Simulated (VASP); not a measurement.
# TaN in VASP: single point with PBE+D3(BJ)

Aim: the single point of TaN with PBE+D3(BJ).

All numbers are computed with VASP 6.6.1; they aren't measurements. Logs are shortened: lines on timing, memory, paths and dates and some standing lists are left out, and cuts for length are marked.

### 1 The cell of the first run

The cell holds a slab with vacuum, 16 atoms: a = 5.823 Å, b = 5.215 Å, c = 21.516 Å, α = 90.00°, β = 90.00°, γ = 90.00°.

### 2 Single point, PBE+D3(BJ)

INCAR

```
SYSTEM = TaN
PREC = Accurate
ENCUT = 520
EDIFF = 1E-6
ISMEAR = 1
SIGMA = 0.1
LREAL = .FALSE.
LASPH = .TRUE.
NELM = 120
ALGO = Normal
ISIF = 2
LWAVE = .FALSE.
LCHARG = .FALSE.
LDIPOL = .TRUE.
IDIPOL = 3
DIPOL = 0.5 0.5 0.503
GGA = PE
IVDW = 12
NBANDS = 78
GGA_COMPAT = .FALSE.
NELMDL = -8
```

KPOINTS

```
regular mesh
0
G
  5 6 1
  0 0 0
```

POSCAR

```
TaN
1.0
    5.8233577979      0.0000000000      0.0000000000
    0.0000000000      5.2151409708      0.0000000000
    0.0000000000      0.0000000000     21.5164445650
Ta N
8 8
Direct
    0.0000000000      0.5000000000      0.3950466804
    0.5000000000      0.5000000000      0.3950466804
    0.2500000000      0.0000000000      0.4650155601
    0.7500000000      0.0000000000      0.4650155601
    0.2500000000      0.5000000000      0.5567748070
    0.7500000000      0.5000000000      0.5567748070
    0.0000000000      0.0000000000      0.5838232151
    0.5000000000      0.0000000000      0.5838232151
    0.0000000000      0.0000000000      0.3950466804
    0.5000000000      0.0000000000      0.3950466804
    0.0000000000      0.2527834244      0.5040928513
    0.5000000000      0.2527834244      0.5040928513
    0.0000000000      0.7472165756      0.5040928513
    0.5000000000      0.7472165756      0.5040928513
    0.0000000000      0.5000000000      0.6171202567
    0.5000000000      0.5000000000      0.6171202567
```

Potentials or basis: VASP PAW PBE potentials, release 64 (Ta_pv, N).

Command:

```bash
$ cat potpaw_PBE.64/Ta_pv/POTCAR potpaw_PBE.64/N/POTCAR > POTCAR
$ mpirun -np 1 vasp_std > vasp.out
```

OUTCAR:

```text
SYSTEM = TaN
   PREC = Accurate
   ENCUT = 520
   EDIFF = 1E-6
   ISMEAR = 1
   LREAL = .FALSE.
   LASPH = .TRUE.
   NELM = 120
   ISIF = 2
   GGA = PE
   IVDW = 12
   NELMDL = -8
 IVDW          = 12

 ion  position               nearest neighbor table
   1  0.000  0.500  0.395-   9 2.61   9 2.61  13 2.68  11 2.68   2 2.91   2 2.91   3 3.34   4 3.34
                             4 3.34   3 3.34
   2  0.500  0.500  0.395-  10 2.61  10 2.61  14 2.68  12 2.68   1 2.91   1 2.91   3 3.34   4 3.34
                             4 3.34   3 3.34
   3  0.250  0.000  0.465-   9 2.09  10 2.09  11 2.14  12 2.14  13 2.14  14 2.14   4 2.91   4 2.91
                             8 2.94   7 2.94   5 3.27   5 3.27   1 3.34   2 3.34   1 3.34   2 3.34
   4  0.750  0.000  0.465-   9 2.09  10 2.09  11 2.14  12 2.14  13 2.14  14 2.14   3 2.91   3 2.91
                             8 2.94   7 2.94   6 3.27   6 3.27   1 3.34   2 3.34   1 3.34   2 3.34
   5  0.250  0.500  0.557-  15 1.95  16 1.95  13 2.25  14 2.25  11 2.25  12 2.25   6 2.91   6 2.91
                             8 3.04   7 3.04   8 3.04   7 3.04   3 3.27   3 3.27
   6  0.750  0.500  0.557-  15 1.95  16 1.95  13 2.25  14 2.25  11 2.25  12 2.25   5 2.91   5 2.91
                             8 3.04   7 3.04   8 3.04   7 3.04   4 3.27   4 3.27
   7  0.000  0.000  0.584-  11 2.16  13 2.16   8 2.91   8 2.91   3 2.94   4 2.94   5 3.04   5 3.04
                             6 3.04   6 3.04
   8  0.500  0.000  0.584-  12 2.16  14 2.16   7 2.91   7 2.91   3 2.94   4 2.94   5 3.04   5 3.04
                             6 3.04   6 3.04
   9  0.000  0.000  0.395-   3 2.09   4 2.09   1 2.61   1 2.61
  10  0.500  0.000  0.395-   3 2.09   4 2.09   2 2.61   2 2.61
  11  0.000  0.253  0.504-   3 2.14   4 2.14   7 2.16   6 2.25   5 2.25   1 2.68
  12  0.500  0.253  0.504-   3 2.14   4 2.14   8 2.16   6 2.25   5 2.25   2 2.68
  13  0.000  0.747  0.504-   3 2.14   4 2.14   7 2.16   6 2.25   5 2.25   1 2.68
  14  0.500  0.747  0.504-   3 2.14   4 2.14   8 2.16   6 2.25   5 2.25   2 2.68
  15  0.000  0.500  0.617-   5 1.95   6 1.95
  16  0.500  0.500  0.617-   5 1.95   6 1.95

  LATTYP: Found a simple orthorhombic cell.
 ALAT       =     5.2151409708
 B/A-ratio  =     1.1166251939
 C/A-ratio  =     4.1257647081

  Lattice vectors:

 A1 = (   0.0000000000,  -5.2151409708,   0.0000000000)
 A2 = (   5.8233577979,   0.0000000000,   0.0000000000)
 A3 = (   0.0000000000,   0.0000000000,  21.5164445650)

Analysis of symmetry for initial positions (statically):
=====================================================================
 Subroutine PRICEL returns following result:

  LATTYP: Found a simple orthorhombic cell.
 ALAT       =     2.9116788989
 B/A-ratio  =     1.7911112976
 C/A-ratio  =     7.3897037798

  Lattice vectors:

 A1 = (   2.9116788989,   0.0000000000,   0.0000000000)
 A2 = (   0.0000000000,   5.2151409708,   0.0000000000)
 A3 = (   0.0000000000,   0.0000000000,  21.5164445650)

   2 primitive cells build up your supercell.

 Routine SETGRP: Setting up the symmetry group for a
 simple orthorhombic supercell.

 Subroutine GETGRP returns: Found  4 space group operations
 (whereof  4 operations were pure point group operations)
 out of a pool of  8 trial point group operations.

The static configuration has the point symmetry C_2v.

Analysis of symmetry for dynamics (positions and initial velocities):
=====================================================================
 Subroutine PRICEL returns following result:

  LATTYP: Found a simple orthorhombic cell.
 ALAT       =     2.9116788989
 B/A-ratio  =     1.7911112976
 C/A-ratio  =     7.3897037798

  Lattice vectors:

 A1 = (   2.9116788989,   0.0000000000,   0.0000000000)
 A2 = (   0.0000000000,   5.2151409708,   0.0000000000)
 A3 = (   0.0000000000,   0.0000000000,  21.5164445650)

   2 primitive cells build up your supercell.

 Routine SETGRP: Setting up the symmetry group for a
 simple orthorhombic supercell.

 Subroutine GETGRP returns: Found  4 space group operations
 (whereof  4 operations were pure point group operations)
[... 48 lines left out ...]
 Grid dimensions read from file:
 generate k-points for:    5    6    1

 Generating k-lattice:

  Cartesian coordinates                     Fractional coordinates (reciprocal lattice)
     0.034344446  0.000000000  0.000000000     0.200000000  0.000000000  0.000000000
     0.000000000  0.031958228  0.000000000     0.000000000  0.166666667  0.000000000
     0.000000000  0.000000000  0.046476080     0.000000000  0.000000000  1.000000000

  Length of vectors
     0.034344446  0.031958228  0.046476080

  Shift w.r.t. Gamma in fractional coordinates (k-lattice)
     0.000000000  0.000000000  0.000000000

 Subroutine IBZKPT returns following result:
 ===========================================

 Found     12 irreducible k-points:

 Following reciprocal coordinates:
            Coordinates               Weight
  0.000000  0.000000  0.000000      1.000000
  0.200000  0.000000  0.000000      2.000000
  0.400000  0.000000  0.000000      2.000000
  0.000000  0.166667  0.000000      2.000000
  0.200000  0.166667  0.000000      4.000000
  0.400000  0.166667  0.000000      4.000000
  0.000000  0.333333  0.000000      2.000000
  0.200000  0.333333  0.000000      4.000000
  0.400000  0.333333  0.000000      4.000000
  0.000000  0.500000  0.000000      1.000000
  0.200000  0.500000  0.000000      2.000000
  0.400000  0.500000  0.000000      2.000000
   k-points           NKPTS =     12   k-points in BZ     NKDIM =     12   number of bands    NBANDS=     78
   number of dos      NEDOS =    301   number of ions     NIONS =     16
   total plane-waves  NPLWV = 307200
   dimension x,y,z NGX =    48 NGY =   40 NGZ =  160
   dimension x,y,z NGXF=    96 NGYF=   80 NGZF=  320
   ions per type =               8   8
   NGX,Y,Z   is equivalent  to a cutoff of  13.70, 12.75, 12.36 a.u.
   NGXF,Y,Z  is equivalent  to a cutoff of  27.41, 25.50, 24.72 a.u.
 SYSTEM =  TaN
   PREC   = accura    normal or accurate (medium, high low for compatibility)
   ISTART =      0    job   : 0-new  1-cont  2-samecut
   ICHARG =      2    charge: 1-file 2-atom 10-const
   ISPIN  =      1    spin polarized calculation?
   LNONCOLLINEAR =      F non collinear calculations
   LSORBIT =      F    spin-orbit coupling
   LASPH  =      T    aspherical Exc in radial PAW
   ENCUT  =  520.0 eV  38.22 Ry    6.18 a.u.  10.83  9.70 40.01*2*pi/ulx,y,z
   NELM   =    120;   NELMIN=  2; NELMDL= -8     # of ELM steps
   EDIFF  = 0.1E-05   stopping-criterion for ELM
   LREAL  =      F    real-space projection
   EDIFFG = 0.1E-04   stopping-criterion for IOM
   NSW    =      0    number of steps for IOM
   IBRION =     -1    ionic relax: 0-MD 1-quasi-New 2-CG
   NFREE  =      0    steps in history (QN), initial steepest desc. (CG)
   ISIF   =      2    stress and relaxation
   ISYM   =      2    0-nonsym 1-usesym 2-fastsym
   POTIM  = 0.5000    time-step for ionic-motion
   TEBEG  =    0.0;   TEEND  =   0.0 temperature during run
   PSTRESS=    0.0 pullay stress
   NELECT =     128.0000    total number of electrons
   NUPDOWN=      -1.0000    fix difference up-down
   EMIN   =  10.00;   EMAX   =-10.00  energy-range for DOS
   EFERMI =   0.00;   METHOD = LEGACY
   ISMEAR =     1;   SIGMA  =   0.10  broadening in eV -4-tet -1-fermi 0-gaus
   EFERMI_NEDOS =   21; number of points for ismear=-14 and -15
   IALGO  =     38    algorithm
   IMIX   =      4    mixing-type and parameters
     AMIX     =   0.40;   BMIX     =  1.00
     AMIX_MAG =   1.60;   BMIX_MAG =  1.00
  volume/ion in A,a.u.               =      40.84       275.60
  Fermi-wavevector in a.u.,A,eV,Ry     =   0.950769  1.796692 12.299134  0.903961
  Thomas-Fermi vector in A             =   2.079176
   LORBIT       =      0    0 simple, 1 ext, 2 COOP (PROOUT), +10 PAW based schemes
   GGA     = PE    functional components
   LHFCALC =     F    Hartree Fock is set to
   AEXX    =    0.0000 exact exchange contribution
   IVDW    =    12    specifies the selected vdW correction
   LEPSILON=     F    determine dielectric tensor
   LRPA    =     F    only Hartree local field effects (RPA)
 non-spin polarized calculation
 Methfessel and Paxton  Order N= 1 SIGMA  =   0.10
  energy-cutoff  :      520.00
  volume of cell :      653.45
 maximum number of plane-waves:     17632
 NGX is ok and might be reduce to    48

 dipolmoment           0.000000      0.000000      0.000557 electrons x Angstroem

 number of electron     128.0000004 magnetization

 dipolmoment           0.000000      0.000000     -0.009947 electrons x Angstroem

 Free energy of the ion-electron system (eV)
  ---------------------------------------------------
  ext. energy  EPLUGINS =         0.00000000
  ---------------------------------------------------
  free energy    TOTEN  =      -160.28138920 eV

  energy without entropy =     -160.27488966  energy(sigma->0) =     -160.27922269

 E-fermi :  -1.2628     XC(G=0):  -4.5775

 val. band max:       -1.2662714657   @ k =   0.4000   0.3333   0.0000
 cond. band min:      -1.2595872496   @ k =   0.4000   0.0000   0.0000
 fundamental gap:      0.0066842162
 Fermi energy:        -1.2628185218

 k-point     1 :       0.0000    0.0000    0.0000
  band No.  band energies     occupation
      1     -37.2004      2.00000
      2     -37.1452      2.00000
      3     -37.0362      2.00000
      4     -36.9578      2.00000
      5     -36.9547      2.00000
      6     -36.8461      2.00000
[... 937 lines left out ...]
     75       1.0522      0.00000
     76       1.4795      0.00000
 [bands above 76 left out]

------------------------ aborting loop because EDIFF is reached ----------------------------------------

 vacuum level on the upper side and lower side of the slab       (xc-potential included)        -0.138        -0.088

 Edisp (eV)   -4.32037

 E8    (eV) :    -2.0741

  FORCE on cell =-STRESS in cart. coord.  units (eV):
  Direction    XX          YY          ZZ          XY          YZ          ZX
  --------------------------------------------------------------------------------------
  -------------------------------------------------------------------------------------
  Total       1.77869   -29.34162    -8.22613     0.00000     0.00000     0.00000
  in kB       4.36115   -71.94236   -20.16955     0.00000     0.00000     0.00000
  external pressure =      -29.25 kB  Pullay stress =        0.00 kB

 VOLUME and BASIS-vectors are now :
 -----------------------------------------------------------------------------
  energy-cutoff  :      520.00
  volume of cell :      653.45
      direct lattice vectors                 reciprocal lattice vectors
     5.823357798  0.000000000  0.000000000     0.171722232  0.000000000  0.000000000
     0.000000000  5.215140971  0.000000000     0.000000000  0.191749371  0.000000000
     0.000000000  0.000000000 21.516444565     0.000000000  0.000000000  0.046476080

 POSITION                                       TOTAL-FORCE (eV/Angst)
 -----------------------------------------------------------------------------------
      0.00000      2.60757      8.50000         0.000000     -0.000000      2.325337
      2.91168      2.60757      8.50000         0.000000     -0.000000      2.325337
      1.45584      0.00000     10.00548        -0.000000     -0.000000     -2.937613
      4.36752      0.00000     10.00548        -0.000000     -0.000000     -2.937613
      1.45584      2.60757     11.97981        -0.000000     -0.000000     -0.058145
      4.36752      2.60757     11.97981        -0.000000     -0.000000     -0.058145
[... 8 lines left out ...]
      0.00000      2.60757     13.27823         0.000000      0.000000      0.117624
      2.91168      2.60757     13.27823         0.000000      0.000000      0.117624
 -----------------------------------------------------------------------------------
    total drift:                                0.000000      0.000000      0.000911

  FREE ENERGIE OF THE ION-ELECTRON SYSTEM (eV)
  ---------------------------------------------------
  free  energy   TOTEN  =      -164.6017571197 eV

  energy  without entropy=     -164.5952575826  energy(sigma->0) =     -164.59959061

 vacuum level on the upper side and lower side of the slab         3.314         3.363
```

Wall time 46 min (1 thread of Oxide Virtual Turin-like, shared host); peak memory 0.81 GiB.

What came out:

| Quantity | Value |
| --- | --- |
| Free energy | -164.6018 eV |
| Largest force | 2.938 eV/Å |
| Band gap on the k mesh | zero (bands 64 and 65 overlap by 0.28 eV) |
| Dispersion energy per atom | -0.270 eV |

Forces on the atoms (eV/Å):
```
Ta   0.000  0.000  2.325
Ta   0.000  0.000  2.325
Ta   0.000  0.000 -2.938
Ta   0.000  0.000 -2.938
Ta   0.000  0.000 -0.058
Ta   0.000  0.000 -0.058
Ta   0.000  0.000  0.029
Ta   0.000  0.000  0.029
N    0.000  0.000  0.555
N    0.000  0.000  0.555
N    0.000  0.029 -0.015
N    0.000  0.029 -0.015
N    0.000 -0.029 -0.015
N    0.000 -0.029 -0.015
N    0.000  0.000  0.118
N    0.000  0.000  0.118
```

Levels at points of the mesh, in eV from the Fermi level:
| k point | band 61 | band 62 | band 63 | band 64 | band 65 | band 66 | band 67 | band 68 |
| --- | --- | --- | --- | --- | --- | --- | --- | --- |
| (0.00, 0.00, 0.00) | -1.22 | -0.93 | -0.69 | -0.16 | 0.07 | 0.14 | 0.51 | 0.86 |
| (0.00, 0.50, 0.00) | -1.25 | -0.32 | -0.13 | 0.05 | 0.55 | 0.57 | 0.82 | 0.86 |

Caveat: spin-orbit coupling is left out, which moves the levels of the heavy elements.
